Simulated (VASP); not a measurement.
Here is a VASP 6.6.1 calculation.

POSCAR

```
Al2Ru
1.0
   -1.4688727871      1.4688727871      4.7682201977
    1.4688727871     -1.4688727871      4.7682201977
    1.4688727871      1.4688727871     -4.7682201977
Al Ru
2 1
Direct
    0.6590940354      0.6590940354      0.0000000000
    0.3409059646      0.3409059646      0.0000000000
    0.0000000000      0.0000000000      0.0000000000
```

Contents of INCAR.step1:

```
PREC = Accurate
ENCUT = 520
ISMEAR = 0
SIGMA = 0.15
LREAL = False
LASPH = True
NELM = 100
NBANDS = 17
GGA = PE
ALGO = Normal
EDIFF = 1E-4
LWAVE = True
LCHARG = False
```

Contents of INCAR.step2:

```
PREC = Accurate
ENCUT = 520
EDIFF = 1E-7
ISMEAR = 0
SIGMA = 0.15
LREAL = False
LASPH = True
NELM = 100
ALGO = Normal
ISIF = 2
LWAVE = False
LCHARG = True
METAGGA = R2SCAN
LMIXTAU = True
LELF = True
LVHAR = True
NBANDS = 17
ISTART = 1
```

Contents of KPOINTS:

```
regular mesh
0
Gamma
  24 24 24
```

Potentials or basis: VASP PAW PBE potentials, release 64 (Al, Ru_pv).

Command:

```sh
$ cat potpaw_PBE.64/Al/POTCAR potpaw_PBE.64/Ru_pv/POTCAR > POTCAR
$ cp INCAR.step1 INCAR
$ mpirun -np 1 vasp_std > vasp.out
$ cp INCAR.step2 INCAR
$ mpirun -np 1 vasp_std > vasp.out
```

Question: Predict the pressure.

Answer: 2.4 GPa.

Question: What does it give for the largest force?

Answer: 1.280 eV/Å.

Forces in eV/Å, atoms in the order of the input:
```
Al   0.000  0.000 -1.280
Al   0.000  0.000  1.280
Ru   0.000  0.000  0.000
```

Caveat: the stress differs along the axes, from -19 to 13 GPa; the PAW data sets were made with another functional, which shifts forces and pressure a little.

The r2SCAN single point behind this (3 atoms in its input) took 2.7 h of wall time on one MPI rank of virtual AMD Turin. The host was shared, so the time is rough.
